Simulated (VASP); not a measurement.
# ZnCd2Te3 (P1) in VASP: single point with PBEsol

Aim: the single point of ZnCd2Te3 with PBEsol.

All numbers are computed with VASP 6.6.1; they aren't measurements. Logs are shortened: lines on timing, memory, paths and dates and some standing lists are left out, and cuts for length are marked.

### 1 The cell of the first run

The typed cell holds 6 atoms: a = 7.061 Å, b = 7.062 Å, c = 4.332 Å, α = 92.02°, β = 87.96°, γ = 120.41°.

### 2 Single point, PBEsol

INCAR reads:

```
PREC     = Accurate       # precision mode
ENCUT    = 520            # plane-wave cutoff, eV
EDIFF    = 1E-6           # SCF threshold, eV
ISMEAR   = -1             # smearing method
SIGMA    = 0.05           # smearing width, eV
LREAL    = F              # projectors in reciprocal space
LASPH    = T              # aspherical terms in the spheres
NELM     = 80             # most SCF steps
ALGO     = Normal         # electronic algorithm
ISIF     = 2              # what is computed and relaxed
LWAVE    = F              # write WAVECAR
LCHARG   = F              # write CHGCAR
GGA      = PS             # functional
NBANDS   = 36             # bands
```

KPOINTS reads:

```
Automatic mesh
0
Gamma
  4 4 4
```

POSCAR reads:

```
ZnCd2Te3
1.0
    3.5113432861     -6.1246366120      0.1451173550
    3.5070612267      6.1281493494     -0.1427423702
   -0.0001546717     -0.0751974962      4.3314075628
Zn Cd Te
1 2 3
Direct
    0.6141948051      0.6094941500     -0.0142812579
    0.0028683982      0.3784728015      0.3327607392
    0.3832080509     -0.0019272592      0.6383195995
   -0.0098279635      0.6301139293     -0.1543849710
    0.6349566873     -0.0145175192      0.1254143921
    0.3915290311      0.3867834177      0.4857729085
```

Potentials or basis: VASP PAW PBE potentials, release 64 (Zn, Cd, Te).

Launch:

```console
$ cat potpaw_PBE.64/Zn/POTCAR potpaw_PBE.64/Cd/POTCAR potpaw_PBE.64/Te/POTCAR > POTCAR
$ mpirun -np 1 vasp_std > vasp.out
```

OUTCAR:

```text
PREC = Accurate
   ENCUT = 520
   EDIFF = 1E-6
   ISMEAR = -1
   LREAL = F
   LASPH = T
   NELM = 80
   ISIF = 2
   GGA = PS

 ion  position               nearest neighbor table
   1  0.614  0.609  0.986-   5 2.63   4 2.63   6 2.67   6 2.67
   2  0.003  0.378  0.333-   6 2.82   5 2.82   4 2.82   4 2.84
   3  0.383  0.998  0.638-   6 2.82   4 2.82   5 2.82   5 2.84
   4  0.990  0.630  0.846-   1 2.63   3 2.82   2 2.82   2 2.84
   5  0.635  0.985  0.125-   1 2.63   2 2.82   3 2.82   3 2.84
   6  0.392  0.387  0.486-   1 2.67   1 2.67   3 2.82   2 2.82

  LATTYP: Found a triclinic cell.
 ALAT       =     7.0612863098
 B/A-ratio  =     0.9939273789
 C/A-ratio  =     0.6134944934
 COS(alpha) =     0.0002939509
 COS(beta)  =     0.0355861250
 COS(gamma) =     0.4968395552

  Lattice vectors:

 A1 = (   3.5113432861,  -6.1246366120,   0.1451173550)
 A2 = (   7.0184045128,   0.0035127374,   0.0023749848)
 A3 = (  -0.0001546717,  -0.0751974962,   4.3314075628)

Analysis of symmetry for initial positions (statically):
=====================================================================
 Subroutine PRICEL returns:
 Original cell was already a primitive cell.

 Routine SETGRP: Setting up the symmetry group for a
 triclinic supercell.

 Subroutine GETGRP returns: Found  1 space group operations
 (whereof  1 operations were pure point group operations)
 out of a pool of  2 trial point group operations.

The static configuration has the point symmetry C_1 .

Analysis of symmetry for dynamics (positions and initial velocities):
=====================================================================
 Subroutine PRICEL returns:
 Original cell was already a primitive cell.

 Routine SETGRP: Setting up the symmetry group for a
 triclinic supercell.

 Subroutine GETGRP returns: Found  1 space group operations
 (whereof  1 operations were pure point group operations)
 out of a pool of  2 trial point group operations.

The dynamic configuration has the point symmetry C_1 .

 Subroutine INISYM returns: Found  1 space group operations
 (whereof  1 operations are pure point group operations),
 and found     1 'primitive' translations

----------------------------------------------------------------------------------------

                                     Primitive cell

  volume of cell :     186.1638

[... 92 lines left out ...]
   LSORBIT =      F    spin-orbit coupling
   LASPH  =      T    aspherical Exc in radial PAW
   ENCUT  =  520.0 eV  38.22 Ry    6.18 a.u.  13.13 13.13  8.05*2*pi/ulx,y,z
   NELM   =     80;   NELMIN=  2; NELMDL= -5     # of ELM steps
   EDIFF  = 0.1E-05   stopping-criterion for ELM
   LREAL  =      F    real-space projection
   EDIFFG = 0.1E-04   stopping-criterion for IOM
   NSW    =      0    number of steps for IOM
   IBRION =     -1    ionic relax: 0-MD 1-quasi-New 2-CG
   NFREE  =      0    steps in history (QN), initial steepest desc. (CG)
   ISIF   =      2    stress and relaxation
   ISYM   =      2    0-nonsym 1-usesym 2-fastsym
   POTIM  = 0.5000    time-step for ionic-motion
   TEBEG  =    0.0;   TEEND  =   0.0 temperature during run
   PSTRESS=    0.0 pullay stress
   NELECT =      54.0000    total number of electrons
   NUPDOWN=      -1.0000    fix difference up-down
   EMIN   =  10.00;   EMAX   =-10.00  energy-range for DOS
   EFERMI =   0.00;   METHOD = LEGACY
   ISMEAR =    -1;   SIGMA  =   0.05  broadening in eV -4-tet -1-fermi 0-gaus
   EFERMI_NEDOS =   21; number of points for ismear=-14 and -15
   IALGO  =     38    algorithm
   IMIX   =      4    mixing-type and parameters
     AMIX     =   0.40;   BMIX     =  1.00
     AMIX_MAG =   1.60;   BMIX_MAG =  1.00
  volume/ion in A,a.u.               =      31.03       209.38
  Fermi-wavevector in a.u.,A,eV,Ry     =   1.083697  2.047889 15.978657  1.174398
  Thomas-Fermi vector in A             =   2.219769
   LORBIT       =      0    0 simple, 1 ext, 2 COOP (PROOUT), +10 PAW based schemes
   GGA     = PS    functional components
   LHFCALC =     F    Hartree Fock is set to
   AEXX    =    0.0000 exact exchange contribution
   IVDW    =     0    specifies the selected vdW correction
   LEPSILON=     F    determine dielectric tensor
   LRPA    =     F    only Hartree local field effects (RPA)
 non-spin polarized calculation
  energy-cutoff  :      520.00
  volume of cell :      186.16
 maximum number of plane-waves:      5036
 NGX is ok and might be reduce to    54

 number of electron      54.0000013 magnetization

 Free energy of the ion-electron system (eV)
  ---------------------------------------------------
  ext. energy  EPLUGINS =         0.00000000
  ---------------------------------------------------
  free energy    TOTEN  =       -16.38160817 eV

  energy without entropy =      -16.38156253  energy(sigma->0) =      -16.38158535

 E-fermi :   3.0756     XC(G=0):  -9.0827

 val. band max:        2.7183357719   @ k =   0.0000   0.0000   0.0000
 cond. band min:       3.3910813790   @ k =   0.0000   0.0000   0.0000
 fundamental gap:      0.6727456072
 Fermi energy:         3.0755958699

 k-point     1 :       0.0000    0.0000    0.0000
  band No.  band energies     occupation
      1      -8.7967      2.00000
      2      -7.9344      2.00000
      3      -7.8943      2.00000
      4      -5.5859      2.00000
      5      -5.5443      2.00000
      6      -5.4446      2.00000
[... 925 lines left out ...]
     35       8.3788      0.00000
     36       8.8221      0.00000

 [... further k-points ...]
[... 5 lines left out ...]
  --------------------------------------------------------------------------------------
  -------------------------------------------------------------------------------------
  Total        0.1827837      0.1812638      0.1815423     -0.0001871      0.0069970     -0.0032134
  in kB        1.5730873      1.5600064      1.5624035     -0.0016106      0.0602182     -0.0276556
  external PRESSURE =       1.5651657 kB  Pullay stress =       0.0000000 kB

 VOLUME and BASIS-vectors are now :
 -----------------------------------------------------------------------------
  energy-cutoff  :      520.00
  volume of cell :      186.16
      direct lattice vectors                 reciprocal lattice vectors
     3.511343286 -6.124636612  0.145117355     0.142523843 -0.081597445 -0.001411522
     3.507061227  6.128149349 -0.142742370     0.142441154  0.081697313  0.001423432
    -0.000154672 -0.075197496  4.331407563    -0.000080873  0.005426151  0.230966033

 POSITION                                       TOTAL-FORCE (eV/Angst)
 -----------------------------------------------------------------------------------
      4.29403     -0.10077      4.27168        -0.001132     -0.000980     -0.000128
      1.33735      2.27675      1.38771        -0.000695     -0.005158     -0.002462
      4.84578      3.72133      2.67797        -0.000317      0.004670      0.002899
      5.68655     -2.26660      3.71645        -0.002416      0.011767      0.005963
      5.68568      2.14087      0.49469        -0.002469     -0.010857     -0.006203
      2.73119     -0.06424      2.10569         0.007029      0.000559     -0.000068
 -----------------------------------------------------------------------------------
    total drift:                                0.000731     -0.000425      0.000239

  FREE ENERGIE OF THE ION-ELECTRON SYSTEM (eV)
  ---------------------------------------------------
  free  energy   TOTEN  =       -16.3816081730 eV

  energy  without entropy=      -16.3815625270  energy(sigma->0) =      -16.38158535
```

OSZICAR:

```text
N       E                     dE             d eps       ncg     rms          rms(c)
DAV:   1     0.370050803285E+03    0.37005E+03   -0.23708E+04  2592   0.140E+03
DAV:   2     0.118177362385E+02   -0.35823E+03   -0.34550E+03  2632   0.335E+02
DAV:   3    -0.165130812557E+02   -0.28331E+02   -0.28091E+02  3052   0.981E+01
DAV:   4    -0.171578824636E+02   -0.64480E+00   -0.64371E+00  3060   0.132E+01
DAV:   5    -0.171715014369E+02   -0.13619E-01   -0.13618E-01  3160   0.183E+00    0.918E+00
DAV:   6    -0.164263176421E+02    0.74518E+00   -0.19497E+00  3096   0.186E+01    0.733E+00
DAV:   7    -0.163870895833E+02    0.39228E-01   -0.71137E-01  2972   0.518E+00    0.313E+00
DAV:   8    -0.163820208686E+02    0.50687E-02   -0.46946E-02  2828   0.212E+00    0.901E-01
DAV:   9    -0.163815552180E+02    0.46565E-03   -0.29397E-03  2964   0.434E-01    0.333E-01
DAV:  10    -0.163815696637E+02   -0.14446E-04   -0.67739E-04  2856   0.181E-01    0.880E-02
DAV:  11    -0.163816227890E+02   -0.53125E-04   -0.25628E-04  3108   0.124E-01    0.451E-02
DAV:  12    -0.163816086001E+02    0.14189E-04   -0.46311E-05  2808   0.582E-02    0.295E-02
DAV:  13    -0.163816081730E+02    0.42708E-06   -0.61369E-06  2944   0.985E-03
   1 F= -.16381608E+02 E0= -.16381585E+02  d E =-.456460E-04
```

Run time: 4.3 min. Hardware: 1 thread of Intel Xeon Platinum 8259CL at 2.50GHz (Skylake/Cascade Lake), shared host; peak memory 0.43 GiB.

Results:

```
Free energy            : -16.3816 eV
Pressure               : 0.2 GPa
Largest force          : 0.013 eV/Å
Band gap on the k mesh : 0.67 eV
```

Forces on the atoms (eV/Å):
```
Zn  -0.001 -0.001  0.000
Cd  -0.001 -0.005 -0.002
Cd   0.000  0.005  0.003
Te  -0.002  0.012  0.006
Te  -0.002 -0.011 -0.006
Te   0.007  0.001  0.000
```

Caveat: semilocal functionals underestimate gaps, and a narrow one can read as zero; the PAW data sets were made with another functional, which shifts forces and pressure a little; spin-orbit coupling is left out, which moves the levels of the heavy elements.
